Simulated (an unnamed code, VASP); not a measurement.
## One calculation of CuOs2, two programs

```
CELL_PARAMETERS angstrom
4.31949 0.00000 0.00000
-2.15974 3.74078 0.00000
0.00000 0.00000 2.65819
ATOMIC_POSITIONS crystal
Cu 0.00000 0.00000 0.00000
Os 0.33333 0.66667 0.50000
Os 0.66667 0.33333 0.50000
```

Alike in both runs: task relaxation of cell and atoms; functional PBE; k mesh 12 × 12 × 18; occupations gaussian, width 0.1 eV; no spin polarisation.

|  | VASP | unnamed code |
| --- | --- | --- |
| version | VASP 6.6.1 | unnamed code |
| potentials or method | VASP PAW PBE potentials, release 64 (Cu, Os) | scalar-relativistic, plane waves, PAW |
| plane-wave cutoff (eV) | 600 | 420 |
| valence electrons in the cell | 27 | 51 |

|  | VASP | unnamed code | unnamed code less VASP |
| --- | --- | --- | --- |
| gap on the k mesh at the Fermi level, each at its own relaxed structure (eV) | none | none | - |
| relaxed volume (Å³/atom) | 14.31 | 14.31 | +0.001 |
| relaxed length of the cell vector where the two differ most in proportion (Å) | 2.649 | 2.647 | -0.0020 |

A gap of «none» marks a metal or a gap that the smearing closes. VASP's potentials hold 27 valence electrons a cell and the unnamed code's 51, so a difference there can come from the potentials and not from the codes.

Neither program's run includes spin-orbit coupling.

Run times:

|  | VASP | unnamed code |
| --- | --- | --- |
| wall time | not given | 32 s |
| run on | 1 core | 1 thread |
| processor | virtual AMD Turin | Intel Xeon 6975P-C (Granite Rapids) |
| launch command | `mpirun -np 1 vasp_std > vasp.out` | `dft run input.yaml --threads 1 --pin off --max-ram 2560MiB --backend cpu --events-out ev --progress --plain --runs-dir out` |

Each run was timed once on a shared host, so it is rough. The unnamed code's time covers its whole relaxation, of 5 steps. The unnamed code was a development build. These times show the scale of the cost.
